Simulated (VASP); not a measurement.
# BaTiO3 (Pm-3m) in VASP: single point with PBEsol

Aim: the single point of BaTiO3 with PBEsol.

Program: VASP 6.6.1. These are calculated values, not measurements. Logs are shortened: lines on timing, memory, paths and dates and some standing lists are left out, and cuts for length are marked.

## 1. The cell of the first run

It takes space group Pm-3m (No. 221, cubic). The conventional cell has a = 3.970 Å, b = 3.970 Å, c = 3.970 Å, α = 90.00°, β = 90.00°, γ = 90.00°. Ba (site symmetry m-3m) has 12 O at 2.81 Å and 8 Ti at 3.44 Å within 3.7 Å. Within 2.6 Å of Ti (site symmetry m-3m) lie 6 O at 1.98 Å. Within 2.6 Å of O (site symmetry 4/mmm) lie 2 Ti at 1.98 Å.

## 2. Single point, PBEsol

INCAR reads:

```
PREC = Accurate ; ENCUT = 600
EDIFF = 1E-6 ; ISMEAR = 0
SIGMA = 0.02 ; LREAL = F
LASPH = T ; NELM = 120
ALGO = Normal ; ISIF = 2
LWAVE = F ; LCHARG = F
GGA = PS ; NBANDS = 28
GGA_COMPAT = F
```

KPOINTS reads:

```
Automatic mesh
0
Gamma
  4 4 4
```

POSCAR reads:

```
BaTiO3
1.0
    3.9698681065      0.0000000000      0.0000000000
    0.0000000000      3.9698681065      0.0000000000
    0.0000000000      0.0000000000      3.9698681065
Ba Ti O
1 1 3
Direct
    0.5000000000      0.5000000000      0.5000000000
    0.0000000000      0.0000000000      0.0000000000
    0.5000000000      0.0000000000      0.0000000000
    0.0000000000      0.5000000000      0.0000000000
    0.0000000000      0.0000000000      0.5000000000
```

Potentials or basis: VASP PAW PBE potentials, release 64 (Ba_sv, Ti_sv, O).

Launch:

```bash
$ cat potpaw_PBE.64/Ba_sv/POTCAR potpaw_PBE.64/Ti_sv/POTCAR potpaw_PBE.64/O/POTCAR > POTCAR
$ mpirun -np 1 vasp_std > vasp.out
```

OUTCAR:

```text
PREC = Accurate
   ENCUT = 600
   EDIFF = 1E-6
   ISMEAR = 0
   LREAL = F
   LASPH = T
   NELM = 120
   ISIF = 2
   GGA = PS

 ion  position               nearest neighbor table
   1  0.500  0.500  0.500-   3 2.81   4 2.81   5 2.81   3 2.81   4 2.81   3 2.81   5 2.81   3 2.81
                             4 2.81   5 2.81   4 2.81   5 2.81   2 3.44   2 3.44   2 3.44   2 3.44
   2  0.000  0.000  0.000-   3 1.98   4 1.98   5 1.98   5 1.98   4 1.98   3 1.98   1 3.44   1 3.44
                             1 3.44   1 3.44   1 3.44   1 3.44   1 3.44   1 3.44
   3  0.500  0.000  0.000-   2 1.98   2 1.98   1 2.81   1 2.81   1 2.81   1 2.81
   4  0.000  0.500  0.000-   2 1.98   2 1.98   1 2.81   1 2.81   1 2.81   1 2.81
   5  0.000  0.000  0.500-   2 1.98   2 1.98   1 2.81   1 2.81   1 2.81   1 2.81

  LATTYP: Found a simple cubic cell.
 ALAT       =     3.9698681065

  Lattice vectors:

 A1 = (   3.9698681065,   0.0000000000,   0.0000000000)
 A2 = (   0.0000000000,   3.9698681065,   0.0000000000)
 A3 = (   0.0000000000,   0.0000000000,   3.9698681065)

Analysis of symmetry for initial positions (statically):
=====================================================================
 Subroutine PRICEL returns:
 Original cell was already a primitive cell.

 Routine SETGRP: Setting up the symmetry group for a
 simple cubic supercell.

 Subroutine GETGRP returns: Found 48 space group operations
 (whereof 48 operations were pure point group operations)
 out of a pool of 48 trial point group operations.

The static configuration has the point symmetry O_h .

Analysis of symmetry for dynamics (positions and initial velocities):
=====================================================================
 Subroutine PRICEL returns:
 Original cell was already a primitive cell.

 Routine SETGRP: Setting up the symmetry group for a
 simple cubic supercell.

 Subroutine GETGRP returns: Found 48 space group operations
 (whereof 48 operations were pure point group operations)
 out of a pool of 48 trial point group operations.

The dynamic configuration has the point symmetry O_h .

 Subroutine INISYM returns: Found 48 space group operations
 (whereof 48 operations are pure point group operations),
 and found     1 'primitive' translations

----------------------------------------------------------------------------------------

                                     Primitive cell

  volume of cell :      62.5645

  direct lattice vectors                    reciprocal lattice vectors
     3.969868106  0.000000000  0.000000000     0.251897537  0.000000000  0.000000000
     0.000000000  3.969868106  0.000000000     0.000000000  0.251897537  0.000000000
     0.000000000  0.000000000  3.969868106     0.000000000  0.000000000  0.251897537

  length of vectors
     3.969868106  3.969868106  3.969868106     0.251897537  0.251897537  0.251897537

  position of ions in fractional coordinates (direct lattice)
     0.500000000  0.500000000  0.500000000
     0.000000000  0.000000000  0.000000000
     0.500000000  0.000000000  0.000000000
     0.000000000  0.500000000  0.000000000
     0.000000000  0.000000000  0.500000000

  ion indices of the primitive-cell ions
   primitive index   ion index
                 1           1
                 2           2
                 3           3
                 4           4
                 5           5

----------------------------------------------------------------------------------------

 KPOINTS: Automatic mesh

Automatic generation of k-mesh.
 Grid dimensions read from file:
 generate k-points for:    4    4    4

 Generating k-lattice:

  Cartesian coordinates                     Fractional coordinates (reciprocal lattice)
     0.062974384  0.000000000  0.000000000     0.250000000  0.000000000  0.000000000
     0.000000000  0.062974384  0.000000000     0.000000000  0.250000000  0.000000000
     0.000000000  0.000000000  0.062974384     0.000000000  0.000000000  0.250000000

  Length of vectors
     0.062974384  0.062974384  0.062974384

  Shift w.r.t. Gamma in fractional coordinates (k-lattice)
     0.000000000  0.000000000  0.000000000

 Subroutine IBZKPT returns following result:
 ===========================================

 Found     10 irreducible k-points:

 Following reciprocal coordinates:
            Coordinates               Weight
  0.000000  0.000000  0.000000      1.000000
  0.250000  0.000000  0.000000      6.000000
  0.500000  0.000000  0.000000      3.000000
  0.250000  0.250000  0.000000     12.000000
  0.500000  0.250000  0.000000     12.000000
  0.500000  0.500000  0.000000      3.000000
  0.250000  0.250000  0.250000      8.000000
  0.500000  0.250000  0.250000     12.000000
  0.500000  0.500000  0.250000      6.000000
  0.500000  0.500000  0.500000      1.000000
   k-points           NKPTS =     10   k-points in BZ     NKDIM =     10   number of bands    NBANDS=     28
   number of dos      NEDOS =    301   number of ions     NIONS =      5
   total plane-waves  NPLWV =  32768
   dimension x,y,z NGX =    32 NGY =   32 NGZ =   32
   dimension x,y,z NGXF=    64 NGYF=   64 NGZF=   64
   ions per type =               1   1   3
   NGX,Y,Z   is equivalent  to a cutoff of  13.40, 13.40, 13.40 a.u.
   NGXF,Y,Z  is equivalent  to a cutoff of  26.80, 26.80, 26.80 a.u.
 SYSTEM =  unknown system
   PREC   = accura    normal or accurate (medium, high low for compatibility)
   ISTART =      0    job   : 0-new  1-cont  2-samecut
   ICHARG =      2    charge: 1-file 2-atom 10-const
   ISPIN  =      1    spin polarized calculation?
   LNONCOLLINEAR =      F non collinear calculations
   LSORBIT =      F    spin-orbit coupling
   LASPH  =      T    aspherical Exc in radial PAW
   ENCUT  =  600.0 eV  44.10 Ry    6.64 a.u.   7.93  7.93  7.93*2*pi/ulx,y,z
   NELM   =    120;   NELMIN=  2; NELMDL= -5     # of ELM steps
   EDIFF  = 0.1E-05   stopping-criterion for ELM
   LREAL  =      F    real-space projection
   EDIFFG = 0.1E-04   stopping-criterion for IOM
   NSW    =      0    number of steps for IOM
   IBRION =     -1    ionic relax: 0-MD 1-quasi-New 2-CG
   NFREE  =      0    steps in history (QN), initial steepest desc. (CG)
   ISIF   =      2    stress and relaxation
   ISYM   =      2    0-nonsym 1-usesym 2-fastsym
   POTIM  = 0.5000    time-step for ionic-motion
   TEBEG  =    0.0;   TEEND  =   0.0 temperature during run
   PSTRESS=    0.0 pullay stress
   NELECT =      40.0000    total number of electrons
   NUPDOWN=      -1.0000    fix difference up-down
   EMIN   =  10.00;   EMAX   =-10.00  energy-range for DOS
   EFERMI =   0.00;   METHOD = LEGACY
   ISMEAR =     0;   SIGMA  =   0.02  broadening in eV -4-tet -1-fermi 0-gaus
   EFERMI_NEDOS =   21; number of points for ismear=-14 and -15
   IALGO  =     38    algorithm
   IMIX   =      4    mixing-type and parameters
     AMIX     =   0.40;   BMIX     =  1.00
     AMIX_MAG =   1.60;   BMIX_MAG =  1.00
  volume/ion in A,a.u.               =      12.51        84.44
  Fermi-wavevector in a.u.,A,eV,Ry     =   1.410324  2.665125 27.062157  1.989012
  Thomas-Fermi vector in A             =   2.532289
   LORBIT       =      0    0 simple, 1 ext, 2 COOP (PROOUT), +10 PAW based schemes
   GGA     = PS    functional components
   LHFCALC =     F    Hartree Fock is set to
   AEXX    =    0.0000 exact exchange contribution
   IVDW    =     0    specifies the selected vdW correction
   LEPSILON=     F    determine dielectric tensor
   LRPA    =     F    only Hartree local field effects (RPA)
 non-spin polarized calculation
 Gauss-broadening in eV      SIGMA  =   0.02
  energy-cutoff  :      600.00
  volume of cell :       62.56
 maximum number of plane-waves:      2176
 NGX is ok and might be reduce to    32

 number of electron      39.9999981 magnetization

 Free energy of the ion-electron system (eV)
  ---------------------------------------------------
  ext. energy  EPLUGINS =         0.00000000
  ---------------------------------------------------
  free energy    TOTEN  =       -41.96444723 eV

  energy without entropy =      -41.96444723  energy(sigma->0) =      -41.96444723

 E-fermi :   3.9861     XC(G=0): -11.6475

 val. band max:        3.8864938119   @ k =   0.5000   0.5000   0.5000
 cond. band min:       5.6126826602   @ k =   0.0000   0.0000   0.0000
 fundamental gap:      1.7261888484
 Fermi energy:         3.9861276999

 k-point     1 :       0.0000    0.0000    0.0000
  band No.  band energies     occupation
      1     -52.4064      2.00000
      2     -28.7438      2.00000
      3     -28.7438      2.00000
      4     -28.7438      2.00000
      5     -20.8222      2.00000
      6     -12.9849      2.00000
[... 20 lines left out ...]
     27       8.8248      0.00000
     28      11.3438      0.00000

 k-point     2 :       0.2500    0.0000    0.0000
  band No.  band energies     occupation
      1     -52.4058      2.00000
      2     -28.7743      2.00000
      3     -28.7426      2.00000
      4     -28.7426      2.00000
      5     -20.7528      2.00000
      6     -13.0835      2.00000
[... 20 lines left out ...]
     27      10.0027      0.00000
     28      12.3206      0.00000

 k-point     3 :       0.5000    0.0000    0.0000
  band No.  band energies     occupation
      1     -52.4052      2.00000
      2     -28.8044      2.00000
      3     -28.7414      2.00000
      4     -28.7414      2.00000
      5     -20.6812      2.00000
      6     -13.2719      2.00000
[... 20 lines left out ...]
     27      11.5221      0.00000
     28      12.1194      0.00000

 k-point     4 :       0.2500    0.2500    0.0000
  band No.  band energies     occupation
      1     -52.4052      2.00000
      2     -28.7732      2.00000
      3     -28.7721      2.00000
      4     -28.7414      2.00000
      5     -20.6961      2.00000
      6     -12.9747      2.00000
[... 144 lines left out ...]
     27      12.2465      0.00000
     28      12.2553      0.00000

 k-point     9 :       0.5000    0.5000    0.2500
  band No.  band energies     occupation
      1     -52.4034      2.00000
      2     -28.7987      2.00000
      3     -28.7987      2.00000
      4     -28.7683      2.00000
      5     -20.5555      2.00000
      6     -12.3454      2.00000
[... 20 lines left out ...]
     27      12.0240      0.00000
     28      12.0240      0.00000

 k-point    10 :       0.5000    0.5000    0.5000
  band No.  band energies     occupation
      1     -52.4029      2.00000
      2     -28.7973      2.00000
      3     -28.7973      2.00000
      4     -28.7973      2.00000
      5     -20.5169      2.00000
      6     -12.0263      2.00000
[... 20 lines left out ...]
     27      11.8602      0.00000
     28      11.8602      0.00000

------------------------ aborting loop because EDIFF is reached ----------------------------------------

  FORCE on cell =-STRESS in cart. coord.  units (eV):
  Direction    XX          YY          ZZ          XY          YZ          ZX
  --------------------------------------------------------------------------------------
  -------------------------------------------------------------------------------------
  Total        0.7374656      0.7374656      0.7374656      0.0000000      0.0000000      0.0000000
  in kB       18.8853110     18.8853110     18.8853110      0.0000000      0.0000000      0.0000000
  external PRESSURE =      18.8853110 kB  Pullay stress =       0.0000000 kB

 VOLUME and BASIS-vectors are now :
 -----------------------------------------------------------------------------
  energy-cutoff  :      600.00
  volume of cell :       62.56
      direct lattice vectors                 reciprocal lattice vectors
     3.969868106  0.000000000  0.000000000     0.251897537  0.000000000  0.000000000
     0.000000000  3.969868106  0.000000000     0.000000000  0.251897537  0.000000000
     0.000000000  0.000000000  3.969868106     0.000000000  0.000000000  0.251897537

 POSITION                                       TOTAL-FORCE (eV/Angst)
 -----------------------------------------------------------------------------------
      1.98493      1.98493      1.98493         0.000000      0.000000      0.000000
      0.00000      0.00000      0.00000         0.000000      0.000000      0.000000
      1.98493      0.00000      0.00000         0.000000      0.000000      0.000000
      0.00000      1.98493      0.00000         0.000000      0.000000      0.000000
      0.00000      0.00000      1.98493         0.000000      0.000000      0.000000
 -----------------------------------------------------------------------------------
    total drift:                                0.000000      0.000000     -0.000000

  FREE ENERGIE OF THE ION-ELECTRON SYSTEM (eV)
  ---------------------------------------------------
  free  energy   TOTEN  =       -41.9644472307 eV

  energy  without entropy=      -41.9644472307  energy(sigma->0) =      -41.96444723
```

Run time: 15 s. Hardware: 1 thread of Intel Xeon 8481C, shared host; peak memory 0.18 GiB.

What came out:

```
Free energy            : -41.9644 eV
Pressure               : 1.9 GPa
Band gap on the k mesh : 1.73 eV (least direct gap 1.85 eV)
```

Levels at points of the mesh, in eV from the valence-band top:
```csv
k point,band 17,band 18,band 19,band 20,band 21,band 22,band 23,band 24
"(0.00, 0.00, 0.00)",-1.15,-0.12,-0.12,-0.12,1.73,1.73,1.73,4.08
"(0.50, 0.00, 0.00)",-1.89,-1.89,-0.72,-0.72,1.90,3.59,3.59,4.09
"(0.50, 0.50, 0.00)",-1.73,-0.86,-0.86,-0.10,3.60,3.60,4.02,4.97
"(0.50, 0.50, 0.50)",-2.41,0.00,0.00,0.00,4.31,4.31,4.31,6.74
```

Caveat: the PAW data sets were made with another functional, which shifts forces and pressure a little; spin-orbit coupling is left out, which moves the levels of the heavy elements. A k mesh can miss the band edges.
